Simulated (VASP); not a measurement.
# Ga4Sb3As (P-43m) in VASP: further runs

Aim: see how the results for Ga4Sb3As move with the level of theory and the settings. Levels: PBE, r2SCAN. Tasks: single point, relaxation of cell and atoms.

All numbers are computed with VASP 6.6.1; they aren't measurements. Logs are shortened: lines on timing, memory, paths and dates and some standing lists are left out, and cuts for length are marked.

## Step 1: The cell of the first run

The structure is cubic, space group P-43m (No. 215). The conventional cell has a = 6.019 Å, b = 6.019 Å, c = 6.019 Å, α = 90.00°, β = 90.00°, γ = 90.00°. Within 3.3 Å of As (site symmetry -43m) lie 4 Ga at 2.51 Å. Ga (site symmetry 3m) has 1 As at 2.51 Å and 3 Sb at 2.64 Å within 3.3 Å. Within 3.5 Å of Sb (site symmetry -42m) lie 4 Ga at 2.64 Å.

## Step 2: Single point, PBE

INCAR reads:

```
SYSTEM = Ga4Sb3As
PREC     = Accurate       ! precision mode
ENCUT    = 520            ! plane-wave cutoff, eV
EDIFF    = 1E-7           ! SCF threshold, eV
ISMEAR   = -1             ! smearing method
SIGMA    = 0.02           ! smearing width, eV
LREAL    = .False.        ! projectors in reciprocal space
LASPH    = .True.         ! aspherical terms in the spheres
NELM     = 80             ! most SCF steps
ALGO     = Normal         ! electronic algorithm
ISIF     = 2              ! what is computed and relaxed
LWAVE    = .False.        ! write WAVECAR
LCHARG   = .False.        ! write CHGCAR
GGA      = PE             ! functional
NBANDS   = 46             ! bands
```

KPOINTS reads:

```
Automatic mesh
0
Gamma
  4 4 4
  0 0 0
```

POSCAR reads:

```
Ga4Sb3As
1.0
    6.0191720579      0.0000000000      0.0000000000
    0.0000000000      6.0191720579      0.0000000000
    0.0000000000      0.0000000000      6.0191720579
As Ga Sb
1 4 3
Direct
    0.0000000000      0.0000000000      0.0000000000
    0.7587795027      0.7587795027      0.7587795027
    0.2412204973      0.2412204973      0.7587795027
    0.2412204973      0.7587795027      0.2412204973
    0.7587795027      0.2412204973      0.2412204973
    0.5000000000      0.5000000000      0.0000000000
    0.5000000000      0.0000000000      0.5000000000
    0.0000000000      0.5000000000      0.5000000000
```

Potentials or basis: VASP PAW PBE potentials, release 64 (As, Ga_d, Sb).

Command:

```bash
> cat potpaw_PBE.64/As/POTCAR potpaw_PBE.64/Ga_d/POTCAR potpaw_PBE.64/Sb/POTCAR > POTCAR
> mpirun -np 1 vasp_std > vasp.out
```

OUTCAR:

```text
SYSTEM = Ga4Sb3As
   PREC = Accurate
   ENCUT = 520
   EDIFF = 1E-7
   ISMEAR = -1
   LREAL = .False.
   LASPH = .True.
   NELM = 80
   ISIF = 2
   GGA = PE

 ion  position               nearest neighbor table
   1  0.000  0.000  0.000-   2 2.51   3 2.51   4 2.51   5 2.51
   2  0.759  0.759  0.759-   1 2.51   6 2.64   7 2.64   8 2.64
   3  0.241  0.241  0.759-   1 2.51   6 2.64   7 2.64   8 2.64
   4  0.241  0.759  0.241-   1 2.51   6 2.64   7 2.64   8 2.64
   5  0.759  0.241  0.241-   1 2.51   6 2.64   7 2.64   8 2.64
   6  0.500  0.500  0.000-   2 2.64   3 2.64   4 2.64   5 2.64
   7  0.500  0.000  0.500-   2 2.64   3 2.64   4 2.64   5 2.64
   8  0.000  0.500  0.500-   2 2.64   3 2.64   4 2.64   5 2.64

  LATTYP: Found a simple cubic cell.
 ALAT       =     6.0191720579

  Lattice vectors:

 A1 = (   6.0191720579,   0.0000000000,   0.0000000000)
 A2 = (   0.0000000000,   6.0191720579,   0.0000000000)
 A3 = (   0.0000000000,   0.0000000000,   6.0191720579)

Analysis of symmetry for initial positions (statically):
=====================================================================
 Subroutine PRICEL returns:
 Original cell was already a primitive cell.

 Routine SETGRP: Setting up the symmetry group for a
 simple cubic supercell.

 Subroutine GETGRP returns: Found 24 space group operations
 (whereof 24 operations were pure point group operations)
 out of a pool of 48 trial point group operations.

The static configuration has the point symmetry T_d .

Analysis of symmetry for dynamics (positions and initial velocities):
=====================================================================
 Subroutine PRICEL returns:
 Original cell was already a primitive cell.

 Routine SETGRP: Setting up the symmetry group for a
 simple cubic supercell.

 Subroutine GETGRP returns: Found 24 space group operations
 (whereof 24 operations were pure point group operations)
 out of a pool of 48 trial point group operations.

The dynamic configuration has the point symmetry T_d .

 Subroutine INISYM returns: Found 24 space group operations
 (whereof 24 operations are pure point group operations),
 and found     1 'primitive' translations

----------------------------------------------------------------------------------------

                                     Primitive cell

  volume of cell :     218.0772

  direct lattice vectors                    reciprocal lattice vectors
     6.019172058  0.000000000  0.000000000     0.166135806  0.000000000  0.000000000
     0.000000000  6.019172058  0.000000000     0.000000000  0.166135806  0.000000000
     0.000000000  0.000000000  6.019172058     0.000000000  0.000000000  0.166135806

  length of vectors
     6.019172058  6.019172058  6.019172058     0.166135806  0.166135806  0.166135806

  position of ions in fractional coordinates (direct lattice)
     0.000000000  0.000000000  0.000000000
     0.758779503  0.758779503  0.758779503
     0.241220497  0.241220497  0.758779503
     0.241220497  0.758779503  0.241220497
     0.758779503  0.241220497  0.241220497
     0.500000000  0.500000000  0.000000000
     0.500000000  0.000000000  0.500000000
     0.000000000  0.500000000  0.500000000

  ion indices of the primitive-cell ions
   primitive index   ion index
                 1           1
                 2           2
                 3           3
                 4           4
                 5           5
                 6           6
                 7           7
                 8           8

----------------------------------------------------------------------------------------

 KPOINTS: Automatic mesh

Automatic generation of k-mesh.
 Grid dimensions read from file:
 generate k-points for:    4    4    4

 Generating k-lattice:

  Cartesian coordinates                     Fractional coordinates (reciprocal lattice)
     0.041533951  0.000000000  0.000000000     0.250000000  0.000000000  0.000000000
     0.000000000  0.041533951  0.000000000     0.000000000  0.250000000  0.000000000
     0.000000000  0.000000000  0.041533951     0.000000000  0.000000000  0.250000000

  Length of vectors
     0.041533951  0.041533951  0.041533951

  Shift w.r.t. Gamma in fractional coordinates (k-lattice)
     0.000000000  0.000000000  0.000000000

 Subroutine IBZKPT returns following result:
 ===========================================

 Found     10 irreducible k-points:

 Following reciprocal coordinates:
            Coordinates               Weight
  0.000000  0.000000  0.000000      1.000000
  0.250000  0.000000  0.000000      6.000000
  0.500000  0.000000  0.000000      3.000000
  0.250000  0.250000  0.000000     12.000000
  0.500000  0.250000  0.000000     12.000000
  0.500000  0.500000  0.000000      3.000000
  0.250000  0.250000  0.250000      8.000000
  0.500000  0.250000  0.250000     12.000000
  0.500000  0.500000  0.250000      6.000000
  0.500000  0.500000  0.500000      1.000000
   k-points           NKPTS =     10   k-points in BZ     NKDIM =     10   number of bands    NBANDS=     46
   number of dos      NEDOS =    301   number of ions     NIONS =      8
   total plane-waves  NPLWV = 110592
   dimension x,y,z NGX =    48 NGY =   48 NGZ =   48
   dimension x,y,z NGXF=    96 NGYF=   96 NGZF=   96
   ions per type =               1   4   3
   NGX,Y,Z   is equivalent  to a cutoff of  13.26, 13.26, 13.26 a.u.
   NGXF,Y,Z  is equivalent  to a cutoff of  26.51, 26.51, 26.51 a.u.
 SYSTEM =  Ga4Sb3As
   PREC   = accura    normal or accurate (medium, high low for compatibility)
   ISTART =      0    job   : 0-new  1-cont  2-samecut
   ICHARG =      2    charge: 1-file 2-atom 10-const
   ISPIN  =      1    spin polarized calculation?
   LNONCOLLINEAR =      F non collinear calculations
   LSORBIT =      F    spin-orbit coupling
   LASPH  =      T    aspherical Exc in radial PAW
   ENCUT  =  520.0 eV  38.22 Ry    6.18 a.u.  11.19 11.19 11.19*2*pi/ulx,y,z
   NELM   =     80;   NELMIN=  2; NELMDL= -5     # of ELM steps
   EDIFF  = 0.1E-06   stopping-criterion for ELM
   LREAL  =      F    real-space projection
   EDIFFG = 0.1E-05   stopping-criterion for IOM
   NSW    =      0    number of steps for IOM
   IBRION =     -1    ionic relax: 0-MD 1-quasi-New 2-CG
   NFREE  =      0    steps in history (QN), initial steepest desc. (CG)
   ISIF   =      2    stress and relaxation
   ISYM   =      2    0-nonsym 1-usesym 2-fastsym
   POTIM  = 0.5000    time-step for ionic-motion
   TEBEG  =    0.0;   TEEND  =   0.0 temperature during run
   PSTRESS=    0.0 pullay stress
   NELECT =      72.0000    total number of electrons
   NUPDOWN=      -1.0000    fix difference up-down
   EMIN   =  10.00;   EMAX   =-10.00  energy-range for DOS
   EFERMI =   0.00;   METHOD = LEGACY
   ISMEAR =    -1;   SIGMA  =   0.02  broadening in eV -4-tet -1-fermi 0-gaus
   EFERMI_NEDOS =   21; number of points for ismear=-14 and -15
   IALGO  =     38    algorithm
   IMIX   =      4    mixing-type and parameters
     AMIX     =   0.40;   BMIX     =  1.00
     AMIX_MAG =   1.60;   BMIX_MAG =  1.00
  volume/ion in A,a.u.               =      27.26       183.96
  Fermi-wavevector in a.u.,A,eV,Ry     =   1.131485  2.138197 17.418980  1.280259
  Thomas-Fermi vector in A             =   2.268184
   LORBIT       =      0    0 simple, 1 ext, 2 COOP (PROOUT), +10 PAW based schemes
   GGA     = PE    functional components
   LHFCALC =     F    Hartree Fock is set to
   AEXX    =    0.0000 exact exchange contribution
   IVDW    =     0    specifies the selected vdW correction
   LEPSILON=     F    determine dielectric tensor
   LRPA    =     F    only Hartree local field effects (RPA)
 non-spin polarized calculation
  energy-cutoff  :      520.00
  volume of cell :      218.08
 maximum number of plane-waves:      5910
 NGX is ok and might be reduce to    48
   NGX = 23   NGY = 23   NGZ = 23

 number of electron      72.0000024 magnetization

 Free energy of the ion-electron system (eV)
  ---------------------------------------------------
  ext. energy  EPLUGINS =         0.00000000
  ---------------------------------------------------
  free energy    TOTEN  =       -30.13620218 eV

  energy without entropy =      -30.13494777  energy(sigma->0) =      -30.13557498

 E-fermi :   4.6336     XC(G=0):  -9.1777

 val. band max:        4.5474929540   @ k =   0.0000   0.0000   0.0000
 cond. band min:       4.6470090077   @ k =   0.0000   0.0000   0.0000
 fundamental gap:      0.0995160537
 Fermi energy:         4.6336116613

 k-point     1 :       0.0000    0.0000    0.0000
  band No.  band energies     occupation
      1     -10.4324      2.00000
      2     -10.4083      2.00000
      3     -10.4083      2.00000
      4     -10.3593      2.00000
      5     -10.3593      2.00000
      6     -10.3593      2.00000
[... 38 lines left out ...]
     45       7.6208      0.00000
     46       7.6208      0.00000

 k-point     2 :       0.2500    0.0000    0.0000
  band No.  band energies     occupation
      1     -10.4288      2.00000
      2     -10.4039      2.00000
      3     -10.4026      2.00000
      4     -10.3677      2.00000
      5     -10.3554      2.00000
      6     -10.3554      2.00000
[... 38 lines left out ...]
     45       8.5613      0.00000
     46       8.5613      0.00000

 k-point     3 :       0.5000    0.0000    0.0000
  band No.  band energies     occupation
      1     -10.4248      2.00000
      2     -10.3987      2.00000
      3     -10.3907      2.00000
      4     -10.3823      2.00000
      5     -10.3479      2.00000
      6     -10.3479      2.00000
[... 38 lines left out ...]
     45       9.1283      0.00000
     46       9.3040      0.00000

 k-point     4 :       0.2500    0.2500    0.0000
  band No.  band energies     occupation
      1     -10.4257      2.00000
      2     -10.3996      2.00000
      3     -10.3986      2.00000
      4     -10.3714      2.00000
      5     -10.3552      2.00000
      6     -10.3531      2.00000
[... 38 lines left out ...]
     45       8.5741      0.00000
     46       9.3603      0.00000

 k-point     5 :       0.5000    0.2500    0.0000
  band No.  band energies     occupation
      1     -10.4223      2.00000
      2     -10.3952      2.00000
      3     -10.3890      2.00000
      4     -10.3825      2.00000
      5     -10.3491      2.00000
      6     -10.3490      2.00000
[... 38 lines left out ...]
     45       9.2287      0.00000
     46       9.2308      0.00000

 k-point     6 :       0.5000    0.5000    0.0000
  band No.  band energies     occupation
      1     -10.4196      2.00000
      2     -10.3875      2.00000
      3     -10.3875      2.00000
      4     -10.3872      2.00000
      5     -10.3490      2.00000
      6     -10.3487      2.00000
[... 38 lines left out ...]
     45       9.4811      0.00000
     46       9.6080      0.00000

 k-point     7 :       0.2500    0.2500    0.2500
  band No.  band energies     occupation
      1     -10.4235      2.00000
      2     -10.3960      2.00000
      3     -10.3960      2.00000
      4     -10.3750      2.00000
      5     -10.3531      2.00000
      6     -10.3531      2.00000
[... 38 lines left out ...]
     45       8.7880      0.00000
     46       9.6475      0.00000

 k-point     8 :       0.5000    0.2500    0.2500
  band No.  band energies     occupation
      1     -10.4209      2.00000
      2     -10.3930      2.00000
      3     -10.3883      2.00000
      4     -10.3835      2.00000
      5     -10.3506      2.00000
      6     -10.3489      2.00000
[... 38 lines left out ...]
     45       9.3009      0.00000
     46       9.5135      0.00000

 k-point     9 :       0.5000    0.5000    0.2500
  band No.  band energies     occupation
      1     -10.4194      2.00000
      2     -10.3878      2.00000
      3     -10.3878      2.00000
      4     -10.3877      2.00000
      5     -10.3496      2.00000
      6     -10.3494      2.00000
[... 38 lines left out ...]
     45       8.7717      0.00000
     46       8.9641      0.00000

 k-point    10 :       0.5000    0.5000    0.5000
  band No.  band energies     occupation
      1     -10.4193      2.00000
      2     -10.3882      2.00000
      3     -10.3882      2.00000
      4     -10.3882      2.00000
      5     -10.3500      2.00000
      6     -10.3500      2.00000
[... 38 lines left out ...]
     45       8.5954      0.00000
     46       8.6529      0.00000

------------------------ aborting loop because EDIFF is reached ----------------------------------------

  FORCE on cell =-STRESS in cart. coord.  units (eV):
  Direction    XX          YY          ZZ          XY          YZ          ZX
  --------------------------------------------------------------------------------------
  -------------------------------------------------------------------------------------
  Total        3.1339945      3.1339945      3.1339945      0.0000000     -0.0000000      0.0000000
  in kB       23.0249416     23.0249416     23.0249416      0.0000000     -0.0000000      0.0000000
  external PRESSURE =      23.0249416 kB  Pullay stress =       0.0000000 kB

 VOLUME and BASIS-vectors are now :
 -----------------------------------------------------------------------------
  energy-cutoff  :      520.00
  volume of cell :      218.08
      direct lattice vectors                 reciprocal lattice vectors
     6.019172058  0.000000000  0.000000000     0.166135806  0.000000000  0.000000000
     0.000000000  6.019172058  0.000000000     0.000000000  0.166135806  0.000000000
     0.000000000  0.000000000  6.019172058     0.000000000  0.000000000  0.166135806

 POSITION                                       TOTAL-FORCE (eV/Angst)
 -----------------------------------------------------------------------------------
      0.00000      0.00000      0.00000        -0.000000      0.000000      0.000000
      4.56722      4.56722      4.56722         0.017100      0.017100      0.017100
      1.45195      1.45195      4.56722        -0.017100     -0.017100      0.017100
      1.45195      4.56722      1.45195        -0.017100      0.017100     -0.017100
      4.56722      1.45195      1.45195         0.017100     -0.017100     -0.017100
      3.00959      3.00959      0.00000        -0.000000      0.000000      0.000000
      3.00959      0.00000      3.00959         0.000000     -0.000000      0.000000
      0.00000      3.00959      3.00959         0.000000      0.000000      0.000000
 -----------------------------------------------------------------------------------
    total drift:                                0.000000      0.000000     -0.000000

  FREE ENERGIE OF THE ION-ELECTRON SYSTEM (eV)
  ---------------------------------------------------
  free  energy   TOTEN  =       -30.1362021817 eV

  energy  without entropy=      -30.1349477699  energy(sigma->0) =      -30.13557498
```

Run time: 95 s. Hardware: 1 thread of AMD EPYC 9R45 (Zen 5), shared host; peak memory 0.33 GiB.

Results:

```yaml
Free_energy: -30.1362 eV
Pressure: 2.3 GPa
Largest_force: 0.030 eV/Å
Band_gap_on_the_k_mesh: zero (bands 36 and 37 overlap by 0.14 eV)
```

Forces in eV/Å, atoms in the order of the input:
```
As   0.000  0.000  0.000
Ga   0.017  0.017  0.017
Ga  -0.017 -0.017  0.017
Ga  -0.017  0.017 -0.017
Ga   0.017 -0.017 -0.017
Sb   0.000  0.000  0.000
Sb   0.000  0.000  0.000
Sb   0.000  0.000  0.000
```

Caveat: semilocal functionals underestimate gaps, so a narrow gap can read as zero; spin-orbit coupling is left out, which moves the levels of the heavy elements.

## Step 3: Single point, PBE

This run uses another cell than the first one, of 28.43 Å³/atom.

INCAR reads:

```
PREC = Accurate
ENCUT = 520
EDIFF = 1E-6
ISMEAR = -1
SIGMA = 0.02
LREAL = F
LASPH = T
NELM = 100
ALGO = Normal
ISIF = 2
LWAVE = F
LCHARG = F
GGA = PE
NBANDS = 46
```

KPOINTS reads:

```
Automatic mesh
0
Gamma
  4 4 4
```

POSCAR reads:

```
Ga4Sb3As
1.0
    6.1042774369      0.0000000000      0.0000000000
    0.0000000000      6.1042774369      0.0000000000
    0.0000000000      0.0000000000      6.1042774369
As Ga Sb
1 4 3
Direct
    0.0000000000      0.0000000000      0.0000000000
    0.7587744544      0.7587744544      0.7587744544
    0.2412255456      0.2412255456      0.7587744544
    0.2412255456      0.7587744544      0.2412255456
    0.7587744544      0.2412255456      0.2412255456
    0.5000000000      0.5000000000      0.0000000000
    0.5000000000      0.0000000000      0.5000000000
    0.0000000000      0.5000000000      0.5000000000
```

Potentials or basis: VASP PAW PBE potentials, release 64 (As, Ga_d, Sb).

Command:

```bash
> cat potpaw_PBE.64/As/POTCAR potpaw_PBE.64/Ga_d/POTCAR potpaw_PBE.64/Sb/POTCAR > POTCAR
> mpirun -np 1 vasp_std > vasp.out
```

Wall time 84 s (1 thread of AMD EPYC 9R45 (Zen 5), shared host); peak memory 0.34 GiB.

Results (log left out):

- Free energy: -30.2030 eV
- Pressure: 0.1 GPa
- Band gap on the k mesh: zero (bands 36 and 37 overlap by 0.19 eV)

Levels at points of the mesh, in eV from the Fermi level:
| k point | band 33 | band 34 | band 35 | band 36 | band 37 | band 38 | band 39 | band 40 |
| --- | --- | --- | --- | --- | --- | --- | --- | --- |
| (0.00, 0.00, 0.00) | -2.36 | -0.34 | 0.01 | 0.01 | 0.01 | 1.08 | 1.08 | 1.08 |
| (0.50, 0.00, 0.00) | -1.75 | -1.75 | -1.37 | -1.37 | 1.30 | 1.52 | 2.54 | 2.80 |
| (0.50, 0.50, 0.00) | -1.37 | -1.37 | -1.05 | -0.84 | 1.70 | 1.88 | 2.26 | 2.26 |
| (0.50, 0.50, 0.50) | -0.95 | -0.95 | -0.78 | -0.78 | -0.17 | 0.59 | 0.59 | 0.59 |

Caveat: semilocal functionals underestimate gaps, so a narrow gap can read as zero; spin-orbit coupling is left out, which moves the levels of the heavy elements.

(Part 1 of 2 ends here.)
